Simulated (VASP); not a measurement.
A run of VASP 6.6.1 is set up as follows.

Contents of INCAR:

```
PREC = Accurate
ENCUT = 500
EDIFF = 1E-6
ISMEAR = 0
SIGMA = 0.1
LREAL = F
LASPH = T
NELM = 200
ALGO = Normal
ISIF = 2
LWAVE = F
LCHARG = F
GGA = PE
NBANDS = 33
GGA_COMPAT = F
LMAXMIX = 6
```

File KPOINTS:

```
regular mesh
0
Gamma
  6 6 6
```

Contents of POSCAR:

```
Nd3Si2I
1.0
    5.4785836471      0.0000000000      0.0000000000
   -2.7392918235      4.7445926152      0.0000000000
    0.0000000000      0.0000000000      6.1632498389
Nd Si I
3 2 1
Direct
    0.3333333333      0.6666666667      0.7118648836
    0.6666666667      0.3333333333      0.2881351164
    0.0000000000      0.0000000000      0.0000000000
    0.3333333333      0.6666666667      0.2003884815
    0.6666666667      0.3333333333      0.7996115185
    0.0000000000      0.0000000000      0.5000000000
```

Potentials or basis: VASP PAW PBE potentials, release 64 (Nd_3, Si, I), 4f in core.

Launch:

```sh
$ cat potpaw_PBE.64/Nd_3/POTCAR potpaw_PBE.64/Si/POTCAR potpaw_PBE.64/I/POTCAR > POTCAR
$ mpirun -np 1 vasp_std > vasp.out
```

(1) Estimate the pressure.

(2) What does it give for the largest force?

(3) What does it give for the band gap on the k mesh?

Answers

(1) 0.1 GPa.

(2) 0.013 eV/Å.

(3) zero (bands 24 and 25 overlap by 0.27 eV).

Caveat: spin-orbit coupling is left out, which moves the levels of the heavy elements; the 4f electrons are frozen in the core, so they carry no moment and show no levels; the run has no spin polarisation.

Timing: the PBE single point behind this (6 atoms in its input) took 2.5 min of wall time on one MPI rank of Intel Xeon Platinum 8259CL (Skylake/Cascade Lake). The host was shared with other jobs, which can slow a run.
